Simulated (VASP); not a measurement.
# Ba3Sn3Ge (Pm-3m) in VASP: single point with PBE

Aim: the single point of Ba3Sn3Ge with PBE.

Everything below comes from runs of VASP 6.6.1. Logs are shortened: lines on timing, memory, paths and dates and some standing lists are left out, and cuts for length are marked.

**1. The cell of the first run**

The structure is cubic, space group Pm-3m (No. 221). Conventional cell: a = 6.050 Å, b = 6.050 Å, c = 6.050 Å, α = 90.00°, β = 90.00°, γ = 90.00°. Within 4.0 Å of Ba (site symmetry 4/mmm) lie 4 Sn at 3.03 Å and 2 Ge at 3.03 Å. Sn (site symmetry 4/mmm) has 4 Ba at 3.03 Å within 4.0 Å. Ge (site symmetry m-3m) has 6 Ba at 3.03 Å within 4.0 Å.

The cell was generated, and may not be a known phase.

**2. Single point, PBE**

File INCAR:

```
PREC = Accurate
ENCUT = 500
EDIFF = 1E-6
ISMEAR = 0
SIGMA = 0.1
LREAL = False
LASPH = True
NELM = 120
ALGO = Normal
ISIF = 2
LWAVE = False
LCHARG = False
GGA = PE
NBANDS = 52
GGA_COMPAT = False
```

File KPOINTS:

```
Automatic mesh
0
Gamma
  4 4 4
```

File POSCAR:

```
Ba3Sn3Ge
1.0
    6.0502064100      0.0000000000      0.0000000000
    0.0000000000      6.0502064100      0.0000000000
    0.0000000000      0.0000000000      6.0502064100
Ba Sn Ge
3 3 1
Direct
    0.0000000000      0.5000000000      0.0000000000
    0.0000000000      0.0000000000      0.5000000000
    0.5000000000      0.0000000000      0.0000000000
    0.5000000000      0.5000000000      0.0000000000
    0.0000000000      0.5000000000      0.5000000000
    0.5000000000      0.0000000000      0.5000000000
    0.0000000000      0.0000000000      0.0000000000
```

Potentials or basis: VASP PAW PBE potentials, release 64 (Ba_sv, Sn_d, Ge_d).

Run with:

```
cat potpaw_PBE.64/Ba_sv/POTCAR potpaw_PBE.64/Sn_d/POTCAR potpaw_PBE.64/Ge_d/POTCAR > POTCAR
mpirun -np 1 vasp_std > vasp.out
```

OUTCAR:

```text
PREC = Accurate
   ENCUT = 500
   EDIFF = 1E-6
   ISMEAR = 0
   LREAL = False
   LASPH = True
   NELM = 120
   ISIF = 2
   GGA = PE

 ion  position               nearest neighbor table
   1  0.000  0.500  0.000-   4 3.03   5 3.03   7 3.03   5 3.03   7 3.03   4 3.03   3 4.28   2 4.28
                             3 4.28   2 4.28   2 4.28   3 4.28   2 4.28   3 4.28
   2  0.000  0.000  0.500-   5 3.03   6 3.03   7 3.03   7 3.03   5 3.03   6 3.03   3 4.28   3 4.28
                             1 4.28   1 4.28   1 4.28   3 4.28   1 4.28   3 4.28
   3  0.500  0.000  0.000-   4 3.03   6 3.03   7 3.03   6 3.03   4 3.03   7 3.03   2 4.28   1 4.28
                             1 4.28   1 4.28   2 4.28   2 4.28   2 4.28   1 4.28
   4  0.500  0.500  0.000-   1 3.03   3 3.03   3 3.03   1 3.03
   5  0.000  0.500  0.500-   1 3.03   2 3.03   1 3.03   2 3.03
   6  0.500  0.000  0.500-   2 3.03   3 3.03   3 3.03   2 3.03
   7  0.000  0.000  0.000-   1 3.03   2 3.03   3 3.03   2 3.03   1 3.03   3 3.03

  LATTYP: Found a simple cubic cell.
 ALAT       =     6.0502064100

  Lattice vectors:

 A1 = (   6.0502064100,   0.0000000000,   0.0000000000)
 A2 = (   0.0000000000,   6.0502064100,   0.0000000000)
 A3 = (   0.0000000000,   0.0000000000,   6.0502064100)

Analysis of symmetry for initial positions (statically):
=====================================================================
 Subroutine PRICEL returns:
 Original cell was already a primitive cell.

 Routine SETGRP: Setting up the symmetry group for a
 simple cubic supercell.

 Subroutine GETGRP returns: Found 48 space group operations
 (whereof 48 operations were pure point group operations)
 out of a pool of 48 trial point group operations.

The static configuration has the point symmetry O_h .

Analysis of symmetry for dynamics (positions and initial velocities):
=====================================================================
 Subroutine PRICEL returns:
 Original cell was already a primitive cell.

 Routine SETGRP: Setting up the symmetry group for a
 simple cubic supercell.

 Subroutine GETGRP returns: Found 48 space group operations
 (whereof 48 operations were pure point group operations)
 out of a pool of 48 trial point group operations.

The dynamic configuration has the point symmetry O_h .

 Subroutine INISYM returns: Found 48 space group operations
 (whereof 48 operations are pure point group operations),
 and found     1 'primitive' translations

----------------------------------------------------------------------------------------

                                     Primitive cell

  volume of cell :     221.4678

  direct lattice vectors                    reciprocal lattice vectors
     6.050206410  0.000000000  0.000000000     0.165283617  0.000000000  0.000000000
     0.000000000  6.050206410  0.000000000     0.000000000  0.165283617  0.000000000
     0.000000000  0.000000000  6.050206410     0.000000000  0.000000000  0.165283617

  length of vectors
     6.050206410  6.050206410  6.050206410     0.165283617  0.165283617  0.165283617

  position of ions in fractional coordinates (direct lattice)
     0.000000000  0.500000000  0.000000000
     0.000000000  0.000000000  0.500000000
     0.500000000  0.000000000  0.000000000
     0.500000000  0.500000000  0.000000000
     0.000000000  0.500000000  0.500000000
     0.500000000  0.000000000  0.500000000
     0.000000000  0.000000000  0.000000000

  ion indices of the primitive-cell ions
   primitive index   ion index
                 1           1
                 2           2
                 3           3
                 4           4
                 5           5
                 6           6
                 7           7

----------------------------------------------------------------------------------------

 KPOINTS: Automatic mesh

Automatic generation of k-mesh.
 Grid dimensions read from file:
 generate k-points for:    4    4    4

 Generating k-lattice:

  Cartesian coordinates                     Fractional coordinates (reciprocal lattice)
     0.041320904  0.000000000  0.000000000     0.250000000  0.000000000  0.000000000
     0.000000000  0.041320904  0.000000000     0.000000000  0.250000000  0.000000000
     0.000000000  0.000000000  0.041320904     0.000000000  0.000000000  0.250000000

  Length of vectors
     0.041320904  0.041320904  0.041320904

  Shift w.r.t. Gamma in fractional coordinates (k-lattice)
     0.000000000  0.000000000  0.000000000

 Subroutine IBZKPT returns following result:
 ===========================================

 Found     10 irreducible k-points:

 Following reciprocal coordinates:
            Coordinates               Weight
  0.000000  0.000000  0.000000      1.000000
  0.250000  0.000000  0.000000      6.000000
  0.500000  0.000000  0.000000      3.000000
  0.250000  0.250000  0.000000     12.000000
  0.500000  0.250000  0.000000     12.000000
  0.500000  0.500000  0.000000      3.000000
  0.250000  0.250000  0.250000      8.000000
  0.500000  0.250000  0.250000     12.000000
  0.500000  0.500000  0.250000      6.000000
  0.500000  0.500000  0.500000      1.000000
   k-points           NKPTS =     10   k-points in BZ     NKDIM =     10   number of bands    NBANDS=     52
   number of dos      NEDOS =    301   number of ions     NIONS =      7
   total plane-waves  NPLWV = 110592
   dimension x,y,z NGX =    48 NGY =   48 NGZ =   48
   dimension x,y,z NGXF=    96 NGYF=   96 NGZF=   96
   ions per type =               3   3   1
   NGX,Y,Z   is equivalent  to a cutoff of  13.19, 13.19, 13.19 a.u.
   NGXF,Y,Z  is equivalent  to a cutoff of  26.38, 26.38, 26.38 a.u.
 SYSTEM =  unknown system
   PREC   = accura    normal or accurate (medium, high low for compatibility)
   ISTART =      0    job   : 0-new  1-cont  2-samecut
   ICHARG =      2    charge: 1-file 2-atom 10-const
   ISPIN  =      1    spin polarized calculation?
   LNONCOLLINEAR =      F non collinear calculations
   LSORBIT =      F    spin-orbit coupling
   LASPH  =      T    aspherical Exc in radial PAW
   ENCUT  =  500.0 eV  36.75 Ry    6.06 a.u.  11.03 11.03 11.03*2*pi/ulx,y,z
   NELM   =    120;   NELMIN=  2; NELMDL= -5     # of ELM steps
   EDIFF  = 0.1E-05   stopping-criterion for ELM
   LREAL  =      F    real-space projection
   EDIFFG = 0.1E-04   stopping-criterion for IOM
   NSW    =      0    number of steps for IOM
   IBRION =     -1    ionic relax: 0-MD 1-quasi-New 2-CG
   NFREE  =      0    steps in history (QN), initial steepest desc. (CG)
   ISIF   =      2    stress and relaxation
   ISYM   =      2    0-nonsym 1-usesym 2-fastsym
   POTIM  = 0.5000    time-step for ionic-motion
   TEBEG  =    0.0;   TEEND  =   0.0 temperature during run
   PSTRESS=    0.0 pullay stress
   NELECT =      86.0000    total number of electrons
   NUPDOWN=      -1.0000    fix difference up-down
   EMIN   =  10.00;   EMAX   =-10.00  energy-range for DOS
   EFERMI =   0.00;   METHOD = LEGACY
   ISMEAR =     0;   SIGMA  =   0.10  broadening in eV -4-tet -1-fermi 0-gaus
   EFERMI_NEDOS =   21; number of points for ismear=-14 and -15
   IALGO  =     38    algorithm
   IMIX   =      4    mixing-type and parameters
     AMIX     =   0.40;   BMIX     =  1.00
     AMIX_MAG =   1.60;   BMIX_MAG =  1.00
  volume/ion in A,a.u.               =      31.64       213.51
  Fermi-wavevector in a.u.,A,eV,Ry     =   1.194366  2.257025 19.408851  1.426510
  Thomas-Fermi vector in A             =   2.330358
   LORBIT       =      0    0 simple, 1 ext, 2 COOP (PROOUT), +10 PAW based schemes
   GGA     = PE    functional components
   LHFCALC =     F    Hartree Fock is set to
   AEXX    =    0.0000 exact exchange contribution
   IVDW    =     0    specifies the selected vdW correction
   LEPSILON=     F    determine dielectric tensor
   LRPA    =     F    only Hartree local field effects (RPA)
 non-spin polarized calculation
 Gauss-broadening in eV      SIGMA  =   0.10
  energy-cutoff  :      500.00
  volume of cell :      221.47
 maximum number of plane-waves:      5656
 NGX is ok and might be reduce to    48
   NGX = 23   NGY = 23   NGZ = 23

 number of electron      86.0000019 magnetization

 Free energy of the ion-electron system (eV)
  ---------------------------------------------------
  ext. energy  EPLUGINS =         0.00000000
  ---------------------------------------------------
  free energy    TOTEN  =       -15.99360957 eV

  energy without entropy =      -15.90877432  energy(sigma->0) =      -15.95119194

 E-fermi :   4.6041     XC(G=0):  -9.5145

 val. band max:        4.5894895088   @ k =   0.2500   0.2500   0.0000
 cond. band min:       4.6170436663   @ k =   0.2500   0.2500   0.0000
 fundamental gap:      0.0275541575
 Fermi energy:         4.6040728419

 k-point     1 :       0.0000    0.0000    0.0000
  band No.  band energies     occupation
      1     -22.5414      2.00000
      2     -22.4530      2.00000
      3     -22.4530      2.00000
      4     -19.1761      2.00000
      5     -19.1761      2.00000
      6     -19.1647      2.00000
[... 44 lines left out ...]
     51       7.0532      0.00000
     52       7.5990      0.00000

 k-point     2 :       0.2500    0.0000    0.0000
  band No.  band energies     occupation
      1     -22.5262      2.00000
      2     -22.4613      2.00000
      3     -22.4481      2.00000
      4     -19.1802      2.00000
      5     -19.1761      2.00000
      6     -19.1648      2.00000
[... 44 lines left out ...]
     51       7.1524      0.00000
     52       7.1524      0.00000
[... 383 lines left out ...]
     51       8.8886      0.00000
     52       8.9954      0.00000

 k-point    10 :       0.5000    0.5000    0.5000
  band No.  band energies     occupation
      1     -22.4583      2.00000
      2     -22.4583      2.00000
      3     -22.4583      2.00000
      4     -19.1883      2.00000
      5     -19.1883      2.00000
      6     -19.1649      2.00000
[... 44 lines left out ...]
     51       9.3915      0.00000
     52       9.5697      0.00000

------------------------ aborting loop because EDIFF is reached ----------------------------------------

  FORCE on cell =-STRESS in cart. coord.  units (eV):
  Direction    XX          YY          ZZ          XY          YZ          ZX
  --------------------------------------------------------------------------------------
  -------------------------------------------------------------------------------------
  Total       22.6246598     22.6246598     22.6246598      0.0000000      0.0000000     -0.0000000
  in kB      163.6748931    163.6748931    163.6748931      0.0000000      0.0000000     -0.0000000
  external PRESSURE =     163.6748931 kB  Pullay stress =       0.0000000 kB

 VOLUME and BASIS-vectors are now :
 -----------------------------------------------------------------------------
  energy-cutoff  :      500.00
  volume of cell :      221.47
      direct lattice vectors                 reciprocal lattice vectors
     6.050206410  0.000000000  0.000000000     0.165283617  0.000000000  0.000000000
     0.000000000  6.050206410  0.000000000     0.000000000  0.165283617  0.000000000
     0.000000000  0.000000000  6.050206410     0.000000000  0.000000000  0.165283617

 POSITION                                       TOTAL-FORCE (eV/Angst)
 -----------------------------------------------------------------------------------
      0.00000      3.02510      0.00000         0.000000      0.000000      0.000000
      0.00000      0.00000      3.02510         0.000000      0.000000      0.000000
      3.02510      0.00000      0.00000         0.000000      0.000000      0.000000
      3.02510      3.02510      0.00000         0.000000      0.000000      0.000000
      0.00000      3.02510      3.02510         0.000000      0.000000      0.000000
      3.02510      0.00000      3.02510         0.000000      0.000000      0.000000
      0.00000      0.00000      0.00000         0.000000      0.000000      0.000000
 -----------------------------------------------------------------------------------
    total drift:                                0.000000      0.000000      0.000000

  FREE ENERGIE OF THE ION-ELECTRON SYSTEM (eV)
  ---------------------------------------------------
  free  energy   TOTEN  =       -15.9936095663 eV

  energy  without entropy=      -15.9087743201  energy(sigma->0) =      -15.95119194
```

Run time: 4.7 min. Hardware: 1 thread of Intel Xeon 8259CL, shared host; peak memory 0.38 GiB.

Results:

```
Free energy            : -15.9936 eV
Pressure               : 16.4 GPa
Band gap on the k mesh : zero (bands 43 and 44 overlap by 2.03 eV)
```

Levels at points of the mesh, in eV from the Fermi level:
```
           k point  band 41  band 42  band 43  band 44  band 45  band 46
(0.00, 0.00, 0.00)     0.38     0.38     1.22     1.22     1.22     1.97
(0.50, 0.00, 0.00)    -0.87     0.11     0.18     0.18     0.72     1.16
(0.50, 0.50, 0.00)    -1.14    -0.83    -0.79    -0.79    -0.19     0.40
(0.50, 0.50, 0.50)    -1.14    -1.14    -1.14    -0.81    -0.81    -0.81
```

Caveat: the cell stands under pressure; spin-orbit coupling is left out, which moves the levels of the heavy elements.

The gap in the log of VASP goes by the Fermi energy; the results here count the filled bands.